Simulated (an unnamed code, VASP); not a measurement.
**Two plane-wave programs on GaN**

The input INCAR:

```
SYSTEM = GaN
  PREC = Accurate
  ENCUT = 520
  EDIFF = 1E-7
  ISMEAR = 0
  SIGMA = 0.05
  LREAL = .FALSE.
  LASPH = .TRUE.
  NELM = 60
  ALGO = Normal
  ISIF = 2
  LWAVE = .FALSE.
  LCHARG = .FALSE.
  GGA = PE
  NBANDS = 46
```

The input KPOINTS:

```
regular mesh
0
G
  6 6 6
  0 0 0
```

Contents of POSCAR:

```
GaN
1.0
    4.6468704961      0.0930015904     -0.0258510721
   -0.0930015904     -4.5503054735      0.0458267243
    0.0258510721      0.0458267243     -4.6762299854
Ga N
4 4
Direct
   -0.0521239554      0.5307159750      0.4973089539
    0.5596683107      0.0097361648      0.5453224158
    0.4571066090      0.5055824467     -0.0444963015
   -0.0238691792     -0.0053560209      0.0483976167
    0.7875782687      0.7136970838      0.7596455294
    0.2597864051      0.1886260462      0.6965970302
    0.2489837216      0.7781067206      0.2782892326
    0.7628698195      0.2788915838      0.2189355229
```

Input for the unnamed code:

```yaml
crystal:
  lattice:
    - [4.6468704961, 0.0930015904, -0.0258510721]
    - [-0.0930015904, -4.5503054735, 0.0458267243]
    - [0.0258510721, 0.0458267243, -4.6762299854]
  atoms:
    - { symbol: Ga, position: [-0.0521239554, 0.530715975, 0.4973089539] }
    - { symbol: Ga, position: [0.5596683107, 0.0097361648, 0.5453224158] }
    - { symbol: Ga, position: [0.457106609, 0.5055824467, -0.0444963015] }
    - { symbol: Ga, position: [-0.0238691792, -0.0053560209, 0.0483976167] }
    - { symbol: "N", position: [0.7875782687, 0.7136970838, 0.7596455294] }
    - { symbol: "N", position: [0.2597864051, 0.1886260462, 0.6965970302] }
    - { symbol: "N", position: [0.2489837216, 0.7781067206, 0.2782892326] }
    - { symbol: "N", position: [0.7628698195, 0.2788915838, 0.2189355229] }
basis:
  ecutwfc: 420
kpoints:
  mp_grid: { grid: [6, 6, 6] }
hamiltonian:
  xc: pbe
scf:
  occupations: { method: gaussian, width: 0.05 }
output:
  forces: true
  stress: true
  eigenvalues: true
```

Change from the starting cell: all atoms moved at random (sigma 0.15 Å a component), cell strained at random (sigma 0.03).

Alike in both runs: task single point; functional PBE; k mesh 6 × 6 × 6; occupations gaussian, width 0.05 eV; no spin polarisation.

|  | VASP | unnamed code |
| --- | --- | --- |
| version | VASP 6.6.1 | unnamed code |
| potentials or method | VASP PAW PBE potentials, release 64 (Ga_d, N), cutoff 520 eV | scalar-relativistic, plane waves, PAW |
| valence electrons in the cell | 72 | 72 |

|  | VASP | unnamed code | unnamed code less VASP |
| --- | --- | --- | --- |
| gap on the k mesh at the Fermi level (eV) | 0.44 | 0.45 | +0.007 |
| least direct gap on the mesh (eV) | 0.44 | 0.45 | +0.007 |
| pressure (GPa) | 1.3 | 1.4 | +0.06 |
| traceless stress, the component that is largest in VASP (GPa) | 9.61 | 9.82 | +0.218 |
| rms of the force components (eV/Å) | 2.797 | 2.842 | +0.0451 |

Atom by atom the forces differ by 0.053 eV/Å (rms over components).

Run times:

- unnamed code: 19 s of wall time on 2 threads of an Arm Neoverse V2, started by `dft run input.yaml --threads 2 --pin off --max-ram 5120MiB --backend cpu --events-out ev --progress --plain --runs-dir out`.

Each run was timed once on a host shared with other jobs, which can slow it. A time includes anything else that the run computed. The unnamed code was a development build. These times show the scale of the cost.
